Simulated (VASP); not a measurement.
Input of a VASP 6.6.1 run:

Contents of INCAR:

```
PREC = Accurate
ENCUT = 600
EDIFF = 1E-7
ISMEAR = 0
SIGMA = 0.2
LREAL = F
LASPH = T
NELM = 200
ALGO = Normal
ISIF = 3
LWAVE = F
LCHARG = F
GGA = PE
IBRION = 2
NSW = 36
EDIFFG = -0.08
GGA_COMPAT = F
NELMIN = 4
LMAXMIX = 6
```

KPOINTS

```
regular mesh
0
Gamma
  4 4 5
```

File POSCAR:

```
TbGa2O3
1.0
    5.2667811800     -2.2903872400      0.0000000000
    5.2667811800      2.2903872400      0.0000000000
   -0.0755796200      0.0000000000      3.5040240700
Tb Ga O
1 2 3
Direct
    0.0000000000      0.0000000000      0.0000000000
    0.6566882700      0.6566882700      0.5071920800
    0.3433117300      0.3433117300      0.4928079200
    0.8597577200      0.8597577200      0.4906698800
    0.5000000000      0.5000000000      0.0000000000
    0.1402422800      0.1402422800      0.5093301200
```

Potentials or basis: VASP PAW PBE potentials, release 64 (Tb_3, Ga_d, O), 4f in core.

Run with:

```console
$ cat potpaw_PBE.64/Tb_3/POTCAR potpaw_PBE.64/Ga_d/POTCAR potpaw_PBE.64/O/POTCAR > POTCAR
$ mpirun -np 1 vasp_std > vasp.out
```

Task: Predict the relaxed cell.

Result: a = 5.952 Å, b = 5.952 Å, c = 3.572 Å, α = 91.30°, β = 91.30°, γ = 46.52°.

Task: Predict the space group after relaxing (to 0.1 Å).

Result: C2/m (No. 12).

Stress tensor (GPa, compression positive):
```
 0.63  0.00  0.10
 0.00 -0.43  0.00
 0.10  0.00  0.05
```

Caveat: the k points lie up to 0.36 Å⁻¹ apart in the final cell, too coarse for converged energies and pressures of a metal; spin-orbit coupling is left out, which moves the levels of the heavy elements; the 4f electrons are frozen in the core, so they carry no moment and show no levels; an odd number of electrons without spin polarisation forces a metal; a magnetic or distorted state may lie lower; the run has no spin polarisation. Spin polarisation is off, so any magnetic state and its effect on volume and gap are missing.

The PBE cell relaxation behind this (6 atoms in its input) took 4.5 min of wall time on one MPI rank of Intel Xeon 6975P-C (Granite Rapids). The host was shared with other jobs, which can slow a run.
